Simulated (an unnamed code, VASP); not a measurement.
One calculation of In2O3, two programs

The input POSCAR:

```
In2O3
1.0
    2.6850881739      1.5502363800      4.9747553814
   -2.6850881739      1.5502363800      4.9747553814
    0.0000000000     -3.1004727600      4.9747553814
In O
4 6
Direct
    0.3570704061      0.3570704061      0.3570704061
    0.1429295939      0.1429295939      0.1429295939
    0.6429295939      0.6429295939      0.6429295939
    0.8570704061      0.8570704061      0.8570704061
    0.5465740402      0.9534259598      0.2500000000
    0.2500000000      0.5465740402      0.9534259598
    0.9534259598      0.2500000000      0.5465740402
    0.4534259598      0.0465740402      0.7500000000
    0.7500000000      0.4534259598      0.0465740402
    0.0465740402      0.7500000000      0.4534259598
```

File INCAR.step1:

```
SYSTEM = In2O3
PREC     = Accurate       ! precision mode
ENCUT    = 520            ! plane-wave cutoff, eV
ISMEAR   = 0              ! smearing method
SIGMA    = 0.05           ! smearing width, eV
LREAL    = .False.        ! projectors in reciprocal space
LASPH    = .True.         ! aspherical terms in the spheres
NELM     = 60             ! most SCF steps
NBANDS   = 55             ! bands
GGA      = PE             ! functional
ALGO     = Normal         ! electronic algorithm
EDIFF    = 1E-4           ! SCF threshold, eV
LWAVE    = .True.         ! write WAVECAR
LCHARG   = .False.        ! write CHGCAR
```

Contents of INCAR.step2:

```
SYSTEM = In2O3
PREC     = Accurate       ! precision mode
ENCUT    = 520            ! plane-wave cutoff, eV
EDIFF    = 1E-7           ! SCF threshold, eV
ISMEAR   = 0              ! smearing method
SIGMA    = 0.05           ! smearing width, eV
LREAL    = .False.        ! projectors in reciprocal space
LASPH    = .True.         ! aspherical terms in the spheres
NELM     = 60             ! most SCF steps
ALGO     = Normal         ! electronic algorithm
ISIF     = 2              ! what is computed and relaxed
LWAVE    = .False.        ! write WAVECAR
LCHARG   = .False.        ! write CHGCAR
METAGGA  = R2SCAN         ! meta-GGA
LMIXTAU  = .True.       
NBANDS   = 55             ! bands
ISTART   = 1
```

File KPOINTS:

```
Automatic mesh
0
Gamma
  6 6 6
  0 0 0
```

Input for the unnamed code:

```yaml
crystal:
  lattice:
    - [2.6850881739, 1.55023638, 4.9747553814]
    - [-2.6850881739, 1.55023638, 4.9747553814]
    - [0.0, -3.10047276, 4.9747553814]
  atoms:
    - { symbol: In, position: [0.3570704061, 0.3570704061, 0.3570704061] }
    - { symbol: In, position: [0.1429295939, 0.1429295939, 0.1429295939] }
    - { symbol: In, position: [0.6429295939, 0.6429295939, 0.6429295939] }
    - { symbol: In, position: [0.8570704061, 0.8570704061, 0.8570704061] }
    - { symbol: O, position: [0.5465740402, 0.9534259598, 0.25] }
    - { symbol: O, position: [0.25, 0.5465740402, 0.9534259598] }
    - { symbol: O, position: [0.9534259598, 0.25, 0.5465740402] }
    - { symbol: O, position: [0.4534259598, 0.0465740402, 0.75] }
    - { symbol: O, position: [0.75, 0.4534259598, 0.0465740402] }
    - { symbol: O, position: [0.0465740402, 0.75, 0.4534259598] }
basis:
  ecutwfc: 500
kpoints:
  mp_grid: { grid: [6, 6, 6] }
hamiltonian:
  xc: r2scan
scf:
  occupations: { method: gaussian, width: 0.05 }
output:
  forces: true
  stress: true
  eigenvalues: true
```

Change from the starting cell: strain -0.025 along x and y, +0.025 along z, atoms carried along.

Alike in both runs: task single point; functional r2SCAN; k mesh 6 × 6 × 6; occupations gaussian, width 0.05 eV; no spin polarisation.

```csv
,VASP,unnamed code
version,VASP 6.6.1,unnamed code
potentials or method,"VASP PAW PBE potentials, release 64 (In_d, O)","scalar-relativistic, plane waves, PAW"
plane-wave cutoff (eV),520,500
valence electrons in the cell,88,88
```

The unnamed code gave:

```
gap on the k mesh at the Fermi level (eV)                     : 1.91
least direct gap on the mesh (eV)                             : 1.91
pressure (GPa)                                                : 6.0
traceless stress, the component that is largest in VASP (GPa) : -6.90
rms of the force components (eV/Å)                            : 0.153
```

Problem. Estimate VASP's values.

Solution. gap on the k mesh at the Fermi level (eV): 1.93; least direct gap on the mesh (eV): 1.93; pressure (GPa): 7.2; traceless stress, the component that is largest in VASP (GPa): -7.00; rms of the force components (eV/Å): 0.150.

VASP's potentials were made for PBE, not for r2SCAN. Atom by atom the forces differ by 0.004 eV/Å (rms over components). The functional is the same, so the differences come from potentials, cutoffs and numerics.

How long it took:

|  | unnamed code | VASP |
| --- | --- | --- |
| wall time | 3.9 s | not given |
| run on | 2 threads | 1 core |
| processor | AMD EPYC 9R45 (Zen 5) | Intel Xeon 8259CL |
| launch command | `dft run input.yaml --threads 2 --pin off --max-ram 5120MiB --backend cpu --events-out ev --progress --plain --runs-dir out` | `mpirun -np 1 vasp_std > vasp.out` |

Each run was timed once on a shared host, so it is rough. A time includes anything else that the run computed. The unnamed code was a development build. These times show the scale of the cost.
